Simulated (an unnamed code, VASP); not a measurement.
## Ti in VASP and in the unnamed code

```
Ti
1.0
     0.00000    2.45610    4.79202
     1.47814    0.00000    4.79202
     1.47814    2.45610    0.00000
Ti
2
Cartesian
  1.4781 2.4561 8.2855
  1.4781 2.4561 1.2985
```

Alike in both runs: functional r2SCAN; k mesh 22 × 22 × 22; occupations gaussian, width 0.1 eV; no spin polarisation.

The unnamed code relaxed the structure, and its values are those at the end. VASP's run is a single point on that final structure, the one shown.

|  | VASP | unnamed code |
| --- | --- | --- |
| version | VASP 6.6.1 | unnamed code |
| potentials or method | VASP PAW PBE potentials, release 64 (Ti_sv) | scalar-relativistic, plane waves, PAW |
| plane-wave cutoff (eV) | 550 | 500 |
| valence electrons in the cell | 24 | 24 |

|  | VASP | unnamed code | unnamed code less VASP |
| --- | --- | --- | --- |
| gap on the k mesh at the Fermi level (eV) | none | none | - |
| pressure (GPa) | 0.5 | 0.0 | -0.48 |
| rms of the force components (eV/Å) | 0.010 | 0.000 | -0.0100 |

VASP's potentials were made for PBE, not for r2SCAN. A gap of «none» marks a metal or a gap that the smearing closes.
